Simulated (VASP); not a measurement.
Write the native input for VASP 6.6.1 that does the following.

```
Task                   : single point
Functional             : PBE
Potentials or basis    : VASP PAW PBE potentials, release 64 (Nb_sv, Pt, Si)
Cutoff                 : 400 eV
k mesh                 : 2 × 2 × 2
Occupations            : gaussian, width 0.1 eV
Spin                   : no spin polarisation
Dipole correction      : no
Further INCAR settings : ALGO = Normal; EDIFF = 1e-06; NBANDS = 123
```

The structure of Nb8Si7Pt8 (a cell with a defect) lies in POSCAR:

```
Nb8Si7Pt8
1.0
    6.3786380000      0.0000000000      0.0000000000
    0.0000000000      7.5954640000      0.0000000000
    0.0000000000      0.0000000000      7.3188670000
Nb Pt Si
8 8 7
Direct
    0.0325003551      0.1288167517      0.1542173126
    0.5565678755      0.4445573042      0.7001970387
    0.4916590344      0.1378133054      0.3296668733
    0.9759972270      0.3563658520      0.8335219099
    0.0322427766      0.5948763631      0.1893355898
    0.4610158156      0.8628099613      0.6745631530
    0.5259629093      0.6087018515      0.3357260079
    0.9789978676      0.8956520629      0.8386712042
    0.0884771953      0.0701226416      0.5386330972
    0.3412480846      0.3799873187      0.0725989419
    0.6133074177      0.1339876010      0.9209246459
    0.8572330018      0.3637731678      0.4351520529
    0.1768810207      0.5819974922      0.5673043382
    0.3366253109      0.8895076061      0.0576514097
    0.6845961473      0.6432451000      0.9610845504
    0.8020411254      0.8702878455      0.4093583064
    0.7249903506      0.1215339840      0.6183756311
    0.7239235084      0.3676458739      0.1245228257
    0.2965002874      0.2641110536      0.6306002008
    0.8222949790      0.6494177314      0.6239762247
    0.7212498969      0.9044430992      0.1135423010
    0.2602919307      0.6305192152      0.8855723160
    0.2292122550      0.8436375974      0.3674581052
```

The input as run:

INCAR

```
PREC = Accurate ; ENCUT = 400
EDIFF = 1E-6 ; ISMEAR = 0
SIGMA = 0.1 ; LREAL = F
LASPH = T ; NELM = 120
ALGO = Normal ; ISIF = 2
LWAVE = F ; LCHARG = T
GGA = PE ; LELF = T
LVHAR = T ; NBANDS = 123
GGA_COMPAT = F
```

KPOINTS

```
regular mesh
0
Gamma
  2 2 2
```

Potentials or basis: VASP PAW PBE potentials, release 64 (Nb_sv, Pt, Si).

Run with:

```console
$ cat potpaw_PBE.64/Nb_sv/POTCAR potpaw_PBE.64/Pt/POTCAR potpaw_PBE.64/Si/POTCAR > POTCAR
$ mpirun -np 1 vasp_std > vasp.out
```

It gave:

```
Pressure               : 12.8 GPa
Largest force          : 0.045 eV/Å
Band gap on the k mesh : zero (bands 106 and 107 overlap by 0.17 eV)
```

Caveat: the k points lie up to 0.49 Å⁻¹ apart; spin-orbit coupling is left out, which moves the levels of the heavy elements.

Run time: 11 min on 1 thread of Oxide Virtual Turin-like Processor, with other jobs on the host, peak memory 0.37 GiB.
